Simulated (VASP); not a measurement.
# PbSe (Fmm2) in VASP: single point with PBE

Aim: the single point of PbSe with PBE.

Everything below comes from runs of VASP 6.6.1. Logs are shortened: lines on timing, memory, paths and dates and some standing lists are left out, and cuts for length are marked.

### Step 1. The cell of the first run

It takes space group Fmm2 (No. 42, orthorhombic). The conventional cell has a = 6.236 Å, b = 24.002 Å, c = 6.251 Å, α = 90.00°, β = 90.00°, γ = 90.00°. Within 3.7 Å of Pb (site symmetry m) lie 5 Se at 2.83 to 3.21 Å. Se (site symmetry m) has 5 Pb at 2.83 to 3.21 Å within 3.7 Å.

### Step 2. Single point, PBE

Contents of INCAR:

```
SYSTEM = PbSe
PREC = Accurate
ENCUT = 520
EDIFF = 1E-7
ISMEAR = 0
SIGMA = 0.05
LREAL = .False.
LASPH = .True.
NELM = 100
ALGO = Normal
ISIF = 2
LWAVE = .False.
LCHARG = .True.
GGA = PE
LELF = .True.
LVHAR = .True.
NBANDS = 28
```

Contents of KPOINTS:

```
regular mesh
0
Gamma
  10 10 10
  0 0 0
```

Contents of POSCAR:

```
PbSe
1.0
    0.0000000000     12.0007990000      3.1254420000
    3.1181510000      0.0000000000      3.1254420000
    3.1181510000     12.0007990000      0.0000000000
Pb Se
2 2
Direct
    0.1907300000      0.8052670000      0.1947330000
    0.8052670000      0.1907300000      0.8092700000
    0.6744230000      0.2955810000      0.7044190000
    0.2955810000      0.6744230000      0.3255770000
```

Potentials or basis: VASP PAW PBE potentials, release 64 (Pb_d, Se).

The run is started by

```bash
cat potpaw_PBE.64/Pb_d/POTCAR potpaw_PBE.64/Se/POTCAR > POTCAR
mpirun -np 1 vasp_std > vasp.out
```

OUTCAR:

```text
SYSTEM = PbSe
   PREC = Accurate
   ENCUT = 520
   EDIFF = 1E-7
   ISMEAR = 0
   LREAL = .False.
   LASPH = .True.
   NELM = 100
   ISIF = 2
   GGA = PE

 ion  position               nearest neighbor table
   1  0.191  0.805  0.195-   4 2.83   3 3.05   3 3.12   3 3.12   3 3.21
   2  0.805  0.191  0.809-   3 2.83   4 3.05   4 3.12   4 3.12   4 3.21
   3  0.674  0.296  0.704-   2 2.83   1 3.05   1 3.12   1 3.12   1 3.21
   4  0.296  0.674  0.326-   1 2.83   2 3.05   2 3.12   2 3.12   2 3.21

  LATTYP: Found a face centered orthorhombic cell.
 ALAT       =     6.2363020000
 B/A-ratio  =     1.0023382447
 C/A-ratio  =     3.8486907786

  Lattice vectors:

 A1 = (   0.0000000000,  12.0007990000,   3.1254420000)
 A2 = (  -3.1181510000,  12.0007990000,   0.0000000000)
 A3 = (  -3.1181510000,   0.0000000000,   3.1254420000)

Analysis of symmetry for initial positions (statically):
=====================================================================
 Subroutine PRICEL returns:
 Original cell was already a primitive cell.

 Routine SETGRP: Setting up the symmetry group for a
 face centered orthorhombic supercell.

 Subroutine GETGRP returns: Found  4 space group operations
 (whereof  4 operations were pure point group operations)
 out of a pool of  8 trial point group operations.

The static configuration has the point symmetry C_2v.

Analysis of symmetry for dynamics (positions and initial velocities):
=====================================================================
 Subroutine PRICEL returns:
 Original cell was already a primitive cell.

 Routine SETGRP: Setting up the symmetry group for a
 face centered orthorhombic supercell.

 Subroutine GETGRP returns: Found  4 space group operations
 (whereof  4 operations were pure point group operations)
 out of a pool of  8 trial point group operations.

The dynamic configuration has the point symmetry C_2v.

 Subroutine INISYM returns: Found  4 space group operations
 (whereof  4 operations are pure point group operations),
 and found     1 'primitive' translations

----------------------------------------------------------------------------------------

                                     Primitive cell

  volume of cell :     233.9100

  direct lattice vectors                    reciprocal lattice vectors
     0.000000000 12.000799000  3.125442000    -0.160351439  0.041663893  0.159977373
     3.118151000  0.000000000  3.125442000     0.160351439 -0.041663893  0.159977373
     3.118151000 12.000799000  0.000000000     0.160351439  0.041663893 -0.159977373

  length of vectors
    12.401111415  4.414889959 12.399275878     0.230306804  0.230306804  0.230306804

  position of ions in fractional coordinates (direct lattice)
     0.190730000  0.805267000  0.194733000
     0.805267000  0.190730000  0.809270000
     0.674423000  0.295581000  0.704419000
     0.295581000  0.674423000  0.325577000

  ion indices of the primitive-cell ions
   primitive index   ion index
                 1           1
                 2           2
                 3           3
                 4           4

----------------------------------------------------------------------------------------

 KPOINTS: regular mesh

Automatic generation of k-mesh.
 Grid dimensions read from file:
 generate k-points for:   10   10   10

 Generating k-lattice:

  Cartesian coordinates                     Fractional coordinates (reciprocal lattice)
    -0.016035144  0.004166389  0.015997737     0.100000000  0.000000000  0.000000000
     0.016035144 -0.004166389  0.015997737     0.000000000  0.100000000  0.000000000
     0.016035144  0.004166389 -0.015997737    -0.000000000 -0.000000000  0.100000000

  Length of vectors
     0.023030680  0.023030680  0.023030680

  Shift w.r.t. Gamma in fractional coordinates (k-lattice)
     0.000000000  0.000000000  0.000000000

 Subroutine IBZKPT returns following result:
 ===========================================

 Found    171 irreducible k-points:

 Following reciprocal coordinates:
            Coordinates               Weight
  0.000000  0.000000  0.000000      1.000000
  0.100000  0.000000 -0.000000      8.000000
  0.200000  0.000000 -0.000000      8.000000
  0.300000 -0.000000 -0.000000      8.000000
  0.400000 -0.000000 -0.000000      8.000000
  0.500000 -0.000000 -0.000000      4.000000
[... 16 lines left out ...]
  0.300000  0.300000  0.000000      2.000000
  0.400000  0.300000 -0.000000      8.000000
 [... further k-points ...]
   k-points           NKPTS =    171   k-points in BZ     NKDIM =    171   number of bands    NBANDS=     28
   number of dos      NEDOS =    301   number of ions     NIONS =      4
   total plane-waves  NPLWV = 331776
   dimension x,y,z NGX =    96 NGY =   36 NGZ =   96
   dimension x,y,z NGXF=   192 NGYF=   72 NGZF=  192
   ions per type =               2   2
   NGX,Y,Z   is equivalent  to a cutoff of  12.87, 13.56, 12.87 a.u.
   NGXF,Y,Z  is equivalent  to a cutoff of  25.74, 27.11, 25.74 a.u.
 SYSTEM =  PbSe
   PREC   = accura    normal or accurate (medium, high low for compatibility)
   ISTART =      0    job   : 0-new  1-cont  2-samecut
   ICHARG =      2    charge: 1-file 2-atom 10-const
   ISPIN  =      1    spin polarized calculation?
   LNONCOLLINEAR =      F non collinear calculations
   LSORBIT =      F    spin-orbit coupling
   LASPH  =      T    aspherical Exc in radial PAW
   ENCUT  =  520.0 eV  38.22 Ry    6.18 a.u.  23.06  8.21 23.05*2*pi/ulx,y,z
   NELM   =    100;   NELMIN=  2; NELMDL= -5     # of ELM steps
   EDIFF  = 0.1E-06   stopping-criterion for ELM
   LREAL  =      F    real-space projection
   EDIFFG = 0.1E-05   stopping-criterion for IOM
   NSW    =      0    number of steps for IOM
   IBRION =     -1    ionic relax: 0-MD 1-quasi-New 2-CG
   NFREE  =      0    steps in history (QN), initial steepest desc. (CG)
   ISIF   =      2    stress and relaxation
   ISYM   =      2    0-nonsym 1-usesym 2-fastsym
   POTIM  = 0.5000    time-step for ionic-motion
   TEBEG  =    0.0;   TEEND  =   0.0 temperature during run
   PSTRESS=    0.0 pullay stress
   NELECT =      40.0000    total number of electrons
   NUPDOWN=      -1.0000    fix difference up-down
   EMIN   =  10.00;   EMAX   =-10.00  energy-range for DOS
   EFERMI =   0.00;   METHOD = LEGACY
   ISMEAR =     0;   SIGMA  =   0.05  broadening in eV -4-tet -1-fermi 0-gaus
   EFERMI_NEDOS =   21; number of points for ismear=-14 and -15
   IALGO  =     38    algorithm
   IMIX   =      4    mixing-type and parameters
     AMIX     =   0.40;   BMIX     =  1.00
     AMIX_MAG =   1.60;   BMIX_MAG =  1.00
  volume/ion in A,a.u.               =      58.48       394.63
  Fermi-wavevector in a.u.,A,eV,Ry     =   0.908682  1.717160 11.234370  0.825703
  Thomas-Fermi vector in A             =   2.032637
   LORBIT       =      0    0 simple, 1 ext, 2 COOP (PROOUT), +10 PAW based schemes
   GGA     = PE    functional components
   LHFCALC =     F    Hartree Fock is set to
   AEXX    =    0.0000 exact exchange contribution
   IVDW    =     0    specifies the selected vdW correction
   LEPSILON=     F    determine dielectric tensor
   LRPA    =     F    only Hartree local field effects (RPA)
 non-spin polarized calculation
 Gauss-broadening in eV      SIGMA  =   0.05
  energy-cutoff  :      520.00
  volume of cell :      233.91
 maximum number of plane-waves:      6336
 NGX is ok and might be reduce to    96

 number of electron      40.0000002 magnetization

 Free energy of the ion-electron system (eV)
  ---------------------------------------------------
  ext. energy  EPLUGINS =         0.00000000
  ---------------------------------------------------
  free energy    TOTEN  =       -16.10203013 eV

  energy without entropy =      -16.10203013  energy(sigma->0) =      -16.10203013

 E-fermi :   0.1726     XC(G=0):  -5.5775

 val. band max:       -0.0907911576   @ k =  -0.3000   0.0000   0.3000
 cond. band min:       1.3140197554   @ k =  -0.2000   0.0000   0.2000
 fundamental gap:      1.4048109130
 Fermi energy:         0.1725761950

 k-point     1 :       0.0000    0.0000    0.0000
  band No.  band energies     occupation
      1     -16.6123      2.00000
      2     -16.5274      2.00000
      3     -16.5138      2.00000
      4     -16.5112      2.00000
      5     -16.5087      2.00000
      6     -16.5061      2.00000
[... 20 lines left out ...]
     27       5.3596      0.00000
     28       5.4740      0.00000

 k-point     2 :       0.1000    0.0000   -0.0000
  band No.  band energies     occupation
      1     -16.6079      2.00000
      2     -16.5253      2.00000
      3     -16.5145      2.00000
      4     -16.5109      2.00000
      5     -16.5094      2.00000
      6     -16.5071      2.00000
[... 20 lines left out ...]
     27       5.0707      0.00000
     28       5.4182      0.00000

 k-point     3 :       0.2000    0.0000   -0.0000
  band No.  band energies     occupation
      1     -16.5958      2.00000
      2     -16.5200      2.00000
      3     -16.5177      2.00000
      4     -16.5158      2.00000
      5     -16.5110      2.00000
      6     -16.5047      2.00000
[... 20 lines left out ...]
     27       4.5899      0.00000
     28       5.8314      0.00000

 k-point     4 :       0.3000   -0.0000   -0.0000
  band No.  band energies     occupation
      1     -16.5791      2.00000
      2     -16.5242      2.00000
      3     -16.5211      2.00000
      4     -16.5174      2.00000
      5     -16.5137      2.00000
      6     -16.5006      2.00000
[... 20 lines left out ...]
     27       4.6470      0.00000
     28       6.3639      0.00000

 k-point     5 :       0.4000   -0.0000   -0.0000
  band No.  band energies     occupation
      1     -16.5615      2.00000
      2     -16.5331      2.00000
      3     -16.5252      2.00000
      4     -16.5230      2.00000
      5     -16.5092      2.00000
      6     -16.5010      2.00000
[... 20 lines left out ...]
     27       5.1195      0.00000
     28       6.3921      0.00000

 k-point     6 :       0.5000   -0.0000   -0.0000
  band No.  band energies     occupation
      1     -16.5456      2.00000
      2     -16.5456      2.00000
      3     -16.5260      2.00000
      4     -16.5260      2.00000
      5     -16.5048      2.00000
      6     -16.5048      2.00000
[... 463 lines left out ...]
      5     -16.5121      2.00000
      6     -16.4991      2.00000
[... 20 lines left out ...]
     27       5.0382      0.00000
     28       6.1701      0.00000

 k-point    22 :      -0.2000    0.2000    0.0000
  band No.  band energies     occupation
      1     -16.5874      2.00000
      2     -16.5329      2.00000
      3     -16.5150      2.00000
      4     -16.5122      2.00000
      5     -16.5117      2.00000
      6     -16.5052      2.00000
[... 20 lines left out ...]
     27       4.7747      0.00000
     28       6.3559      0.00000

 k-point    23 :       0.3000    0.3000    0.0000
  band No.  band energies     occupation
      1     -16.5836      2.00000
      2     -16.5617      2.00000
      3     -16.5158      2.00000
      4     -16.5129      2.00000
      5     -16.5110      2.00000
      6     -16.4938      2.00000
[... 20 lines left out ...]
     27       5.1487      0.00000
     28       6.0645      0.00000

 k-point    24 :       0.4000    0.3000   -0.0000
  band No.  band energies     occupation
      1     -16.5858      2.00000
      2     -16.5754      2.00000
      3     -16.5171      2.00000
      4     -16.5147      2.00000
      5     -16.5074      2.00000
      6     -16.4978      2.00000
[... 20 lines left out ...]
     27       5.4976      0.00000
     28       5.9556      0.00000

 [... further k-points ...]

------------------------ aborting loop because EDIFF is reached ----------------------------------------

  FORCE on cell =-STRESS in cart. coord.  units (eV):
  Direction    XX          YY          ZZ          XY          YZ          ZX
  --------------------------------------------------------------------------------------
  -------------------------------------------------------------------------------------
  Total       -0.0314362     -0.0232618     -0.0557211      0.0000000      0.0000000      0.0000000
  in kB       -0.2153240     -0.1593330     -0.3816645      0.0000000      0.0000000      0.0000000
  external PRESSURE =      -0.2521072 kB  Pullay stress =       0.0000000 kB

 VOLUME and BASIS-vectors are now :
 -----------------------------------------------------------------------------
  energy-cutoff  :      520.00
  volume of cell :      233.91
      direct lattice vectors                 reciprocal lattice vectors
     0.000000000 12.000799000  3.125442000    -0.160351439  0.041663893  0.159977373
     3.118151000  0.000000000  3.125442000     0.160351439 -0.041663893  0.159977373
     3.118151000 12.000799000  0.000000000     0.160351439  0.041663893 -0.159977373

 POSITION                                       TOTAL-FORCE (eV/Angst)
 -----------------------------------------------------------------------------------
      3.11815      4.62586      3.11293         0.000000     -0.013953     -0.021165
      3.11815     19.37573      3.11293         0.000000      0.013953     -0.021165
      3.11815     16.54721      3.03169         0.000000      0.010921      0.021165
      3.11815      7.45439      3.03169         0.000000     -0.010921      0.021165
 -----------------------------------------------------------------------------------
    total drift:                               -0.000023     -0.000009      0.000099

  FREE ENERGIE OF THE ION-ELECTRON SYSTEM (eV)
  ---------------------------------------------------
  free  energy   TOTEN  =       -16.1020301341 eV

  energy  without entropy=      -16.1020301341  energy(sigma->0) =      -16.10203013
```

It took 87 min on 1 thread of Oxide Virtual Turin-like, shared host; peak memory 1.3 GiB.

Results:

| Property | Result |
| --- | --- |
| Free energy | -16.1020 eV |
| Pressure | 0.0 GPa |
| Largest force | 0.025 eV/Å |
| Band gap on the k mesh | 1.40 eV |

Forces in eV/Å, atoms in the order of the input:
```
Pb   0.000 -0.014 -0.021
Pb   0.000  0.014 -0.021
Se   0.000  0.011  0.021
Se   0.000 -0.011  0.021
```

Caveat: spin-orbit coupling is left out, which moves the levels of the heavy elements.
